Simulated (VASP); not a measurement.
# AlNi (P4mm) in VASP: notebook, part 2 of 2

VASP 6.6.1. Earlier steps stand in the parts before.

## 3. Single point, PBE (atoms displaced along a vibrational mode)

File INCAR:

```
ALGO     = Normal         # electronic algorithm
EDIFF    = 1E-7           # SCF threshold, eV
ENCUT    = 520            # plane-wave cutoff, eV
GGA      = PE             # functional
ISIF     = 2              # what is computed and relaxed
ISMEAR   = 0              # smearing method
LASPH    = True           # aspherical terms in the spheres
LCHARG   = False          # write CHGCAR
LREAL    = False          # projectors in reciprocal space
LWAVE    = False          # write WAVECAR
NBANDS   = 14             # bands
NELM     = 60             # most SCF steps
PREC     = Accurate       # precision mode
SIGMA    = 0.15           # smearing width, eV
```

File KPOINTS:

```
k-points
0
Gamma
  16 16 16
```

File POSCAR:

```
AlNi
1.0
    2.8927237805      0.0000000000      0.0000000000
    0.0000000000      2.8927237805      0.0000000000
    0.0000000000      0.0000000000      2.8927237805
Al Ni
1 1
Direct
    0.0000000000      0.0000000000     -0.0069138990
    0.5000000000      0.5000000000      0.5031783409
```

Potentials or basis: VASP PAW PBE potentials, release 64 (Al, Ni).

Run with:

```sh
> cat potpaw_PBE.64/Al/POTCAR potpaw_PBE.64/Ni/POTCAR > POTCAR
> mpirun -np 1 vasp_std > vasp.out
```

OUTCAR:

```text
EDIFF = 1E-7
   ENCUT = 520
   GGA = PE
   ISIF = 2
   ISMEAR = 0
   LASPH = True
   LREAL = False
   NELM = 60
   PREC = Accurate

 ion  position               nearest neighbor table
   1  0.000  0.000  0.993-   2 2.49   2 2.49   2 2.49   2 2.49   2 2.52   2 2.52   2 2.52   2 2.52

   2  0.500  0.500  0.503-   1 2.49   1 2.49   1 2.49   1 2.49   1 2.52   1 2.52   1 2.52   1 2.52

  LATTYP: Found a simple cubic cell.
 ALAT       =     2.8927237805

  Lattice vectors:

 A1 = (   2.8927237805,   0.0000000000,   0.0000000000)
 A2 = (   0.0000000000,   2.8927237805,   0.0000000000)
 A3 = (   0.0000000000,   0.0000000000,   2.8927237805)

Analysis of symmetry for initial positions (statically):
=====================================================================
 Subroutine PRICEL returns:
 Original cell was already a primitive cell.

 Routine SETGRP: Setting up the symmetry group for a
 simple cubic supercell.

 Subroutine GETGRP returns: Found  8 space group operations
 (whereof  8 operations were pure point group operations)
 out of a pool of 48 trial point group operations.

The static configuration has the point symmetry C_4v.

Analysis of symmetry for dynamics (positions and initial velocities):
=====================================================================
 Subroutine PRICEL returns:
 Original cell was already a primitive cell.

 Routine SETGRP: Setting up the symmetry group for a
 simple cubic supercell.

 Subroutine GETGRP returns: Found  8 space group operations
 (whereof  8 operations were pure point group operations)
 out of a pool of 48 trial point group operations.

The dynamic configuration has the point symmetry C_4v.

 Subroutine INISYM returns: Found  8 space group operations
 (whereof  8 operations are pure point group operations),
 and found     1 'primitive' translations

----------------------------------------------------------------------------------------

                                     Primitive cell

  volume of cell :      24.2059

  direct lattice vectors                    reciprocal lattice vectors
     2.892723780  0.000000000  0.000000000     0.345694949  0.000000000  0.000000000
     0.000000000  2.892723780  0.000000000     0.000000000  0.345694949  0.000000000
     0.000000000  0.000000000  2.892723780     0.000000000  0.000000000  0.345694949

  length of vectors
     2.892723780  2.892723780  2.892723780     0.345694949  0.345694949  0.345694949

  position of ions in fractional coordinates (direct lattice)
     0.000000000  0.000000000  0.993086101
     0.500000000  0.500000000  0.503178341

  ion indices of the primitive-cell ions
   primitive index   ion index
                 1           1
                 2           2

----------------------------------------------------------------------------------------

 KPOINTS: k-points

Automatic generation of k-mesh.
 Grid dimensions read from file:
 generate k-points for:   16   16   16

 Generating k-lattice:

  Cartesian coordinates                     Fractional coordinates (reciprocal lattice)
[... 40 lines left out ...]
  0.000000  0.187500  0.062500      8.000000
 [... further k-points ...]
   k-points           NKPTS =    405   k-points in BZ     NKDIM =    405   number of bands    NBANDS=     14
   number of dos      NEDOS =    301   number of ions     NIONS =      2
   total plane-waves  NPLWV =  13824
   dimension x,y,z NGX =    24 NGY =   24 NGZ =   24
   dimension x,y,z NGXF=    48 NGYF=   48 NGZF=   48
   ions per type =               1   1
   NGX,Y,Z   is equivalent  to a cutoff of  13.79, 13.79, 13.79 a.u.
   NGXF,Y,Z  is equivalent  to a cutoff of  27.59, 27.59, 27.59 a.u.
 SYSTEM =  unknown system
   PREC   = accura    normal or accurate (medium, high low for compatibility)
   ISTART =      0    job   : 0-new  1-cont  2-samecut
   ICHARG =      2    charge: 1-file 2-atom 10-const
   ISPIN  =      1    spin polarized calculation?
   LNONCOLLINEAR =      F non collinear calculations
   LSORBIT =      F    spin-orbit coupling
   LASPH  =      T    aspherical Exc in radial PAW
   ENCUT  =  520.0 eV  38.22 Ry    6.18 a.u.   5.38  5.38  5.38*2*pi/ulx,y,z
   NELM   =     60;   NELMIN=  2; NELMDL= -5     # of ELM steps
   EDIFF  = 0.1E-06   stopping-criterion for ELM
   LREAL  =      F    real-space projection
   EDIFFG = 0.1E-05   stopping-criterion for IOM
   NSW    =      0    number of steps for IOM
   IBRION =     -1    ionic relax: 0-MD 1-quasi-New 2-CG
   NFREE  =      0    steps in history (QN), initial steepest desc. (CG)
   ISIF   =      2    stress and relaxation
   ISYM   =      2    0-nonsym 1-usesym 2-fastsym
   POTIM  = 0.5000    time-step for ionic-motion
   TEBEG  =    0.0;   TEEND  =   0.0 temperature during run
   PSTRESS=    0.0 pullay stress
   NELECT =      13.0000    total number of electrons
   NUPDOWN=      -1.0000    fix difference up-down
   EMIN   =  10.00;   EMAX   =-10.00  energy-range for DOS
   EFERMI =   0.00;   METHOD = LEGACY
   ISMEAR =     0;   SIGMA  =   0.15  broadening in eV -4-tet -1-fermi 0-gaus
   EFERMI_NEDOS =   21; number of points for ismear=-14 and -15
   IALGO  =     38    algorithm
   IMIX   =      4    mixing-type and parameters
     AMIX     =   0.40;   BMIX     =  1.00
     AMIX_MAG =   1.60;   BMIX_MAG =  1.00
  volume/ion in A,a.u.               =      12.10        81.67
  Fermi-wavevector in a.u.,A,eV,Ry     =   1.330707  2.514671 24.092926  1.770780
  Thomas-Fermi vector in A             =   2.459773
   LORBIT       =      0    0 simple, 1 ext, 2 COOP (PROOUT), +10 PAW based schemes
   GGA     = PE    functional components
   LHFCALC =     F    Hartree Fock is set to
   AEXX    =    0.0000 exact exchange contribution
   IVDW    =     0    specifies the selected vdW correction
   LEPSILON=     F    determine dielectric tensor
   LRPA    =     F    only Hartree local field effects (RPA)
 non-spin polarized calculation
 Gauss-broadening in eV      SIGMA  =   0.15
  energy-cutoff  :      520.00
  volume of cell :       24.21
 maximum number of plane-waves:       672
 NGX is ok and might be reduce to    24
   NGX = 11   NGY = 11   NGZ = 11

 number of electron      13.0000012 magnetization

 Free energy of the ion-electron system (eV)
  ---------------------------------------------------
  ext. energy  EPLUGINS =         0.00000000
  ---------------------------------------------------
  free energy    TOTEN  =       -10.54124140 eV

  energy without entropy =      -10.53244484  energy(sigma->0) =      -10.53684312

 E-fermi :   9.8690     XC(G=0): -11.9895

 val. band max:        9.8687271718   @ k =   0.3125   0.1250   0.3750
 cond. band min:       9.8750402750   @ k =   0.3750   0.1875   0.1875
 fundamental gap:      0.0063131032
 Fermi energy:         9.8689599831

 k-point     1 :       0.0000    0.0000    0.0000
  band No.  band energies     occupation
      1      -1.1832      2.00000
      2       6.6981      2.00000
      3       6.6989      2.00000
      4       8.3502      2.00000
      5       8.3510      2.00000
      6       8.3510      2.00000
      7      15.3142      0.00000
      8      15.3142      0.00000
      9      15.3149      0.00000
     10      17.9525      0.00000
     11      17.9528      0.00000
     12      23.3849      0.00000
     13      30.6430      0.00000
     14      30.6478      0.00000
[... 377 lines left out ...]
      1      -0.4756      2.00000
      2       6.5842      2.00000
      3       6.8368      2.00000
      4       8.0722      2.00000
      5       8.1150      2.00000
      6       8.3497      2.00000
      7      11.8668      0.00000
      8      15.2877      0.00000
      9      16.2173      0.00000
     10      18.5477      0.00000
     11      21.0558      0.00000
     12      25.8095      0.00000
     13      25.9942      0.00000
     14      26.8026      0.00000

 [... further k-points ...]

------------------------ aborting loop because EDIFF is reached ----------------------------------------

  FORCE on cell =-STRESS in cart. coord.  units (eV):
  Direction    XX          YY          ZZ          XY          YZ          ZX
  --------------------------------------------------------------------------------------
  -------------------------------------------------------------------------------------
  Total        0.0185489      0.0185489      0.0125765      0.0000000      0.0000000      0.0000000
  in kB        1.2277463      1.2277463      0.8324317      0.0000000      0.0000000      0.0000000
  external PRESSURE =       1.0959748 kB  Pullay stress =       0.0000000 kB

 VOLUME and BASIS-vectors are now :
 -----------------------------------------------------------------------------
  energy-cutoff  :      520.00
  volume of cell :       24.21
      direct lattice vectors                 reciprocal lattice vectors
     2.892723780  0.000000000  0.000000000     0.345694949  0.000000000  0.000000000
     0.000000000  2.892723780  0.000000000     0.000000000  0.345694949  0.000000000
     0.000000000  0.000000000  2.892723780     0.000000000  0.000000000  0.345694949

 POSITION                                       TOTAL-FORCE (eV/Angst)
 -----------------------------------------------------------------------------------
      0.00000      0.00000      2.87272         0.000000      0.000000      0.166428
      1.44636      1.44636      1.45556         0.000000     -0.000000     -0.166428
 -----------------------------------------------------------------------------------
    total drift:                                0.000000     -0.000000     -0.000117

  FREE ENERGIE OF THE ION-ELECTRON SYSTEM (eV)
  ---------------------------------------------------
  free  energy   TOTEN  =       -10.5412414013 eV

  energy  without entropy=      -10.5324448411  energy(sigma->0) =      -10.53684312
```

Run time: 3.6 min. Hardware: 1 thread of AMD EPYC, shared host; peak memory 0.22 GiB.

What came out:

```yaml
Free_energy: -10.5412 eV
Pressure: 0.1 GPa
Largest_force: 0.166 eV/Å
Band_gap_on_the_k_mesh: zero (an odd number of electrons rules out a gap without spin polarisation)
```

Forces in eV/Å, atoms in the order of the input:
```
Al   0.000  0.000  0.166
Ni   0.000  0.000 -0.166
```

Levels at points of the mesh, in eV from the Fermi level:
| k point | band 3 | band 4 | band 5 | band 6 | band 7 | band 8 | band 9 | band 10 | band 11 | band 12 |
| --- | --- | --- | --- | --- | --- | --- | --- | --- | --- | --- |
| (0.00, 0.00, 0.00) | -3.17 | -1.52 | -1.52 | -1.52 | 5.45 | 5.45 | 5.45 | 8.08 | 8.08 | 13.52 |
| (0.50, 0.00, 0.00) | -2.70 | -2.21 | -2.21 | -1.43 | -0.64 | 8.26 | 9.96 | 9.96 | 10.75 | 10.76 |
| (0.00, 0.00, 0.50) | -2.71 | -2.21 | -2.21 | -1.43 | -0.64 | 8.26 | 9.95 | 9.95 | 10.76 | 10.76 |
| (0.50, 0.50, 0.00) | -2.86 | -2.86 | -2.04 | -2.04 | -1.00 | 1.46 | 2.41 | 12.14 | 14.95 | 14.95 |
| (0.00, 0.50, 0.50) | -2.85 | -2.85 | -2.04 | -2.04 | -1.00 | 1.46 | 2.41 | 12.14 | 15.03 | 15.03 |
| (0.50, 0.50, 0.50) | -4.04 | -0.97 | -0.97 | 2.01 | 2.01 | 2.01 | 3.57 | 4.39 | 4.39 | 4.40 |

Caveat: the cell differs from its parent crystal (atoms displaced along a vibrational mode). Spin polarisation is off, so any magnetic state and its effect on volume and gap are missing.
